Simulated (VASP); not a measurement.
# Si3Ge (Cmmm) in VASP: single point with PBE

Aim: the single point of Si3Ge with PBE.

Everything below comes from runs of VASP 6.6.1. Logs are shortened: lines on timing, memory, paths and dates and some standing lists are left out, and cuts for length are marked.

## 1. The cell of the first run

It takes space group Cmmm (No. 65, orthorhombic). Conventional cell: a = 5.072 Å, b = 5.098 Å, c = 5.092 Å, α = 90.00°, β = 90.00°, γ = 90.00°. Si (site symmetry 2/m) has 8 Si at 2.54 to 3.12 Å and 4 Ge at 3.12 Å within 3.3 Å. Si (site symmetry mmm) has 4 Ge at 2.54 to 2.55 Å and 8 Si at 3.12 Å within 3.3 Å. Ge (site symmetry mmm) has 12 Si at 2.54 to 3.12 Å within 3.3 Å.

The cell was generated, and may not be a known phase.

## 2. Single point, PBE

The input, INCAR:

```
PREC = Accurate ; ENCUT = 500
EDIFF = 1E-6 ; ISMEAR = 0
SIGMA = 0.2 ; LREAL = F
LASPH = T ; NELM = 120
ALGO = Normal ; ISIF = 2
LWAVE = F ; LCHARG = F
GGA = PE ; NBANDS = 21
GGA_COMPAT = F
```

The input, KPOINTS:

```
Automatic mesh
0
Gamma
  7 7 3
```

The input, POSCAR:

```
Si3Ge
1.0
    2.5362466990     -2.5488497781      0.0000000000
    2.5362466990      2.5488497781      0.0000000000
    0.0000000000      0.0000000000      5.0918625465
Si Ge
3 1
Direct
    0.0000000000      0.5000000000      0.0000000000
    0.5000000000      0.0000000000      0.0000000000
    0.5000000000      0.5000000000      0.5000000000
    0.0000000000      0.0000000000      0.5000000000
```

Potentials or basis: VASP PAW PBE potentials, release 64 (Si, Ge_d).

Run with:

```console
cat potpaw_PBE.64/Si/POTCAR potpaw_PBE.64/Ge_d/POTCAR > POTCAR
mpirun -np 1 vasp_std > vasp.out
```

OUTCAR:

```text
PREC = Accurate
   ENCUT = 500
   EDIFF = 1E-6
   ISMEAR = 0
   LREAL = F
   LASPH = T
   NELM = 120
   ISIF = 2
   GGA = PE

 ion  position               nearest neighbor table
   1  0.000  0.500  0.000-   2 2.54   2 2.54   2 2.55   2 2.55   3 3.12   3 3.12   3 3.12   3 3.12

   2  0.500  0.000  0.000-   1 2.54   1 2.54   1 2.55   1 2.55   3 3.12   3 3.12   3 3.12   3 3.12

   3  0.500  0.500  0.500-   4 2.54   4 2.54   4 2.55   4 2.55   2 3.12   2 3.12   2 3.12   2 3.12
                             1 3.12   1 3.12   1 3.12   1 3.12
   4  0.000  0.000  0.500-   3 2.54   3 2.54   3 2.55   3 2.55

  LATTYP: Found a base centered orthorhombic cell.
 ALAT       =     5.0724933980
 B/A-ratio  =     1.0049691850
 C/A-ratio  =     1.0038184670

  Lattice vectors:

 A1 = (   2.5362466990,  -2.5488497781,   0.0000000000)
 A2 = (   2.5362466990,   2.5488497781,   0.0000000000)
 A3 = (   0.0000000000,   0.0000000000,   5.0918625465)

Analysis of symmetry for initial positions (statically):
=====================================================================
 Subroutine PRICEL returns:
 Original cell was already a primitive cell.

 Routine SETGRP: Setting up the symmetry group for a
 base centered orthorhombic supercell.

 Subroutine GETGRP returns: Found  8 space group operations
 (whereof  8 operations were pure point group operations)
 out of a pool of  8 trial point group operations.

The static configuration has the point symmetry D_2h.

Analysis of symmetry for dynamics (positions and initial velocities):
=====================================================================
 Subroutine PRICEL returns:
 Original cell was already a primitive cell.

 Routine SETGRP: Setting up the symmetry group for a
 base centered orthorhombic supercell.

 Subroutine GETGRP returns: Found  8 space group operations
 (whereof  8 operations were pure point group operations)
 out of a pool of  8 trial point group operations.

The dynamic configuration has the point symmetry D_2h.

 Subroutine INISYM returns: Found  8 space group operations
 (whereof  8 operations are pure point group operations),
 and found     1 'primitive' translations

----------------------------------------------------------------------------------------

                                     Primitive cell

  volume of cell :      65.8328

  direct lattice vectors                    reciprocal lattice vectors
     2.536246699 -2.548849778  0.000000000     0.197141706 -0.196166916  0.000000000
     2.536246699  2.548849778  0.000000000     0.197141706  0.196166916  0.000000000
     0.000000000  0.000000000  5.091862546     0.000000000  0.000000000  0.196391790

  length of vectors
     3.595717245  3.595717245  5.091862546     0.278112047  0.278112047  0.196391790

  position of ions in fractional coordinates (direct lattice)
     0.000000000  0.500000000  0.000000000
     0.500000000  0.000000000  0.000000000
     0.500000000  0.500000000  0.500000000
     0.000000000  0.000000000  0.500000000

  ion indices of the primitive-cell ions
   primitive index   ion index
                 1           1
                 2           2
                 3           3
                 4           4

----------------------------------------------------------------------------------------

 KPOINTS: Automatic mesh

Automatic generation of k-mesh.
 Grid dimensions read from file:
 generate k-points for:    7    7    3

 Generating k-lattice:

  Cartesian coordinates                     Fractional coordinates (reciprocal lattice)
     0.028163101 -0.028023845  0.000000000     0.142857143  0.000000000  0.000000000
     0.028163101  0.028023845  0.000000000     0.000000000  0.142857143  0.000000000
     0.000000000  0.000000000  0.065463930     0.000000000  0.000000000  0.333333333

  Length of vectors
     0.039730292  0.039730292  0.065463930

  Shift w.r.t. Gamma in fractional coordinates (k-lattice)
     0.000000000  0.000000000  0.000000000

 Subroutine IBZKPT returns following result:
 ===========================================

 Found     32 irreducible k-points:

 Following reciprocal coordinates:
            Coordinates               Weight
  0.000000  0.000000  0.000000      1.000000
  0.142857  0.000000  0.000000      4.000000
  0.285714 -0.000000  0.000000      4.000000
  0.428571 -0.000000  0.000000      4.000000
  0.142857  0.142857  0.000000      2.000000
  0.285714  0.142857  0.000000      4.000000
[... 16 lines left out ...]
  0.428571  0.142857  0.333333      8.000000
 -0.428571  0.142857  0.333333      8.000000
 [... further k-points ...]
   k-points           NKPTS =     32   k-points in BZ     NKDIM =     32   number of bands    NBANDS=     21
   number of dos      NEDOS =    301   number of ions     NIONS =      4
   total plane-waves  NPLWV =  31360
   dimension x,y,z NGX =    28 NGY =   28 NGZ =   40
   dimension x,y,z NGXF=    56 NGYF=   56 NGZF=   80
   ions per type =               3   1
   NGX,Y,Z   is equivalent  to a cutoff of  12.95, 12.95, 13.06 a.u.
   NGXF,Y,Z  is equivalent  to a cutoff of  25.89, 25.89, 26.12 a.u.
 SYSTEM =  unknown system
   PREC   = accura    normal or accurate (medium, high low for compatibility)
   ISTART =      0    job   : 0-new  1-cont  2-samecut
   ICHARG =      2    charge: 1-file 2-atom 10-const
   ISPIN  =      1    spin polarized calculation?
   LNONCOLLINEAR =      F non collinear calculations
   LSORBIT =      F    spin-orbit coupling
   LASPH  =      T    aspherical Exc in radial PAW
   ENCUT  =  500.0 eV  36.75 Ry    6.06 a.u.   6.56  6.56  9.28*2*pi/ulx,y,z
   NELM   =    120;   NELMIN=  2; NELMDL= -5     # of ELM steps
   EDIFF  = 0.1E-05   stopping-criterion for ELM
   LREAL  =      F    real-space projection
   EDIFFG = 0.1E-04   stopping-criterion for IOM
   NSW    =      0    number of steps for IOM
   IBRION =     -1    ionic relax: 0-MD 1-quasi-New 2-CG
   NFREE  =      0    steps in history (QN), initial steepest desc. (CG)
   ISIF   =      2    stress and relaxation
   ISYM   =      2    0-nonsym 1-usesym 2-fastsym
   POTIM  = 0.5000    time-step for ionic-motion
   TEBEG  =    0.0;   TEEND  =   0.0 temperature during run
   PSTRESS=    0.0 pullay stress
   NELECT =      26.0000    total number of electrons
   NUPDOWN=      -1.0000    fix difference up-down
   EMIN   =  10.00;   EMAX   =-10.00  energy-range for DOS
   EFERMI =   0.00;   METHOD = LEGACY
   ISMEAR =     0;   SIGMA  =   0.20  broadening in eV -4-tet -1-fermi 0-gaus
   EFERMI_NEDOS =   21; number of points for ismear=-14 and -15
   IALGO  =     38    algorithm
   IMIX   =      4    mixing-type and parameters
     AMIX     =   0.40;   BMIX     =  1.00
     AMIX_MAG =   1.60;   BMIX_MAG =  1.00
  volume/ion in A,a.u.               =      16.46       111.07
  Fermi-wavevector in a.u.,A,eV,Ry     =   1.201117  2.269781 19.628866  1.442681
  Thomas-Fermi vector in A             =   2.336934
   LORBIT       =      0    0 simple, 1 ext, 2 COOP (PROOUT), +10 PAW based schemes
   GGA     = PE    functional components
   LHFCALC =     F    Hartree Fock is set to
   AEXX    =    0.0000 exact exchange contribution
   IVDW    =     0    specifies the selected vdW correction
   LEPSILON=     F    determine dielectric tensor
   LRPA    =     F    only Hartree local field effects (RPA)
 non-spin polarized calculation
 Gauss-broadening in eV      SIGMA  =   0.20
  energy-cutoff  :      500.00
  volume of cell :       65.83
 maximum number of plane-waves:      1699
 NGX is ok and might be reduce to    28

 number of electron      25.9999995 magnetization

 Free energy of the ion-electron system (eV)
  ---------------------------------------------------
  ext. energy  EPLUGINS =         0.00000000
  ---------------------------------------------------
  free energy    TOTEN  =       -18.71314996 eV

  energy without entropy =      -18.68051703  energy(sigma->0) =      -18.69683349

 E-fermi :   8.4008     XC(G=0): -10.9707

 val. band max:        8.3949072345   @ k =  -0.2857   0.2857   0.3333
 cond. band min:       8.4292396207   @ k =   0.2857   0.2857   0.0000
 fundamental gap:      0.0343323862
 Fermi energy:         8.4007619332

 k-point     1 :       0.0000    0.0000    0.0000
  band No.  band energies     occupation
      1     -16.3651      2.00000
      2     -16.3257      2.00000
      3     -16.3254      2.00000
      4     -16.3046      2.00000
      5     -16.2945      2.00000
      6      -5.1985      2.00000
[... 13 lines left out ...]
     20      13.6325      0.00000
     21      14.8120      0.00000

 k-point     2 :       0.1429    0.0000    0.0000
  band No.  band energies     occupation
      1     -16.3636      2.00000
      2     -16.3268      2.00000
      3     -16.3254      2.00000
      4     -16.3061      2.00000
      5     -16.2917      2.00000
      6      -4.9680      2.00000
[... 13 lines left out ...]
     20      14.3752      0.00000
     21      14.7579      0.00000

 k-point     3 :       0.2857   -0.0000    0.0000
  band No.  band energies     occupation
      1     -16.3606      2.00000
      2     -16.3296      2.00000
      3     -16.3251      2.00000
      4     -16.3094      2.00000
      5     -16.2852      2.00000
      6      -4.2780      2.00000
[... 13 lines left out ...]
     20      14.5146      0.00000
     21      14.6297      0.00000
[... 457 lines left out ...]
 k-point    23 :       0.4286    0.1429    0.3333
  band No.  band energies     occupation
      1     -16.3565      2.00000
      2     -16.3318      2.00000
      3     -16.3262      2.00000
      4     -16.3143      2.00000
      5     -16.2772      2.00000
      6      -2.3276      2.00000
[... 13 lines left out ...]
     20      13.9502      0.00000
     21      14.9604      0.00000

 k-point    24 :      -0.4286    0.1429    0.3333
  band No.  band energies     occupation
      1     -16.3565      2.00000
      2     -16.3318      2.00000
      3     -16.3262      2.00000
      4     -16.3144      2.00000
      5     -16.2772      2.00000
      6      -2.3419      2.00000
[... 13 lines left out ...]
     20      13.9250      0.00000
     21      15.0421      0.00000

 [... further k-points ...]

------------------------ aborting loop because EDIFF is reached ----------------------------------------

  FORCE on cell =-STRESS in cart. coord.  units (eV):
  Direction    XX          YY          ZZ          XY          YZ          ZX
  --------------------------------------------------------------------------------------
  -------------------------------------------------------------------------------------
  Total        0.0978416     -0.1414887      0.0295156      0.0000000      0.0000000      0.0000000
  in kB        2.3811782     -3.4434195      0.7183221      0.0000000      0.0000000      0.0000000
  external PRESSURE =      -0.1146397 kB  Pullay stress =       0.0000000 kB

 VOLUME and BASIS-vectors are now :
 -----------------------------------------------------------------------------
  energy-cutoff  :      500.00
  volume of cell :       65.83
      direct lattice vectors                 reciprocal lattice vectors
     2.536246699 -2.548849778  0.000000000     0.197141706 -0.196166916  0.000000000
     2.536246699  2.548849778  0.000000000     0.197141706  0.196166916  0.000000000
     0.000000000  0.000000000  5.091862546     0.000000000  0.000000000  0.196391790

 POSITION                                       TOTAL-FORCE (eV/Angst)
 -----------------------------------------------------------------------------------
      1.26812      1.27442      0.00000        -0.000000      0.000000      0.000000
      1.26812     -1.27442      0.00000        -0.000000      0.000000      0.000000
      2.53625      0.00000      2.54593        -0.000000     -0.000000      0.000000
      0.00000      0.00000      2.54593         0.000000      0.000000      0.000000
 -----------------------------------------------------------------------------------
    total drift:                               -0.000000      0.000000      0.000000

  FREE ENERGIE OF THE ION-ELECTRON SYSTEM (eV)
  ---------------------------------------------------
  free  energy   TOTEN  =       -18.7131499577 eV

  energy  without entropy=      -18.6805170303  energy(sigma->0) =      -18.69683349
```

Run time: 26 s. Hardware: 1 thread of Intel Xeon 8481C, shared host; peak memory 0.2 GiB.

What came out:

```
Free energy            : -18.7131 eV
Pressure               : 0.0 GPa
Band gap on the k mesh : zero (bands 13 and 14 overlap by 3.50 eV)
```

Levels at points of the mesh, in eV from the Fermi level:
```tsv
k point	band 9	band 10	band 11	band 12	band 13	band 14	band 15	band 16	band 17	band 18
(0.00, 0.00, 0.00)	-3.19	-3.19	-2.05	-1.54	0.21	0.21	3.62	3.81	4.03	4.85
```

Caveat: the k points lie up to 0.41 Å⁻¹ apart, too coarse for converged energies and pressures of a metal.

The gap in the log of VASP goes by the Fermi energy; the results here count the filled bands.